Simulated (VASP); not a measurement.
A run of VASP 6.6.1 is set up as follows.

Contents of INCAR:

```
PREC     = Accurate       # precision mode
ENCUT    = 520            # plane-wave cutoff, eV
EDIFF    = 1E-6           # SCF threshold, eV
ISMEAR   = 0              # smearing method
SIGMA    = 0.15           # smearing width, eV
LREAL    = False          # projectors in reciprocal space
LASPH    = True           # aspherical terms in the spheres
NELM     = 100            # most SCF steps
ALGO     = Fast           # electronic algorithm
ISIF     = 2              # what is computed and relaxed
LWAVE    = False          # write WAVECAR
LCHARG   = True           # write CHGCAR
GGA      = PS             # functional
LELF     = True           # ELF
LVHAR    = True         
NBANDS   = 17             # bands
```

The input KPOINTS:

```
regular mesh
0
Gamma
  18 18 10
```

The input POSCAR:

```
Pt
1.0
    2.7330589596      0.0000000000      0.0000000000
   -1.3665294798      2.4147146202      0.0000000000
    0.0000000000      0.0000000000      4.7921340000
Pt
2
Direct
    0.6666666667      0.3333333333      0.7500000000
    0.3333333333      0.6666666667      0.2500000000
```

Potentials or basis: VASP PAW PBE potentials, release 64 (Pt).

The run is started by

```sh
$ cat potpaw_PBE.64/Pt/POTCAR > POTCAR
$ mpirun -np 1 vasp_std > vasp.out
```

What does it give for the pressure?

-11.1 GPa.

Predict the largest force.

0.004 eV/Å.

What does it give for the band gap on the k mesh?

Zero (bands 10 and 11 overlap by 1.26 eV).

Forces in eV/Å, atoms in the order of the input:
```
Pt   0.000 -0.004  0.000
Pt   0.000  0.004  0.000
```

Caveat: the cell differs from its parent crystal (strain -0.0100 x Voigt [1, -1, 0, 0, 0, 0]); the cell stands under tension; the PAW data sets were made with another functional, which shifts forces and pressure a little; spin-orbit coupling is left out, which moves the levels of the heavy elements.

The PBEsol single point behind this (2 atoms in its input) needed 92 s of wall time on one MPI rank of Intel Xeon 6975P-C (Granite Rapids). The host was shared with other jobs, which can slow a run.
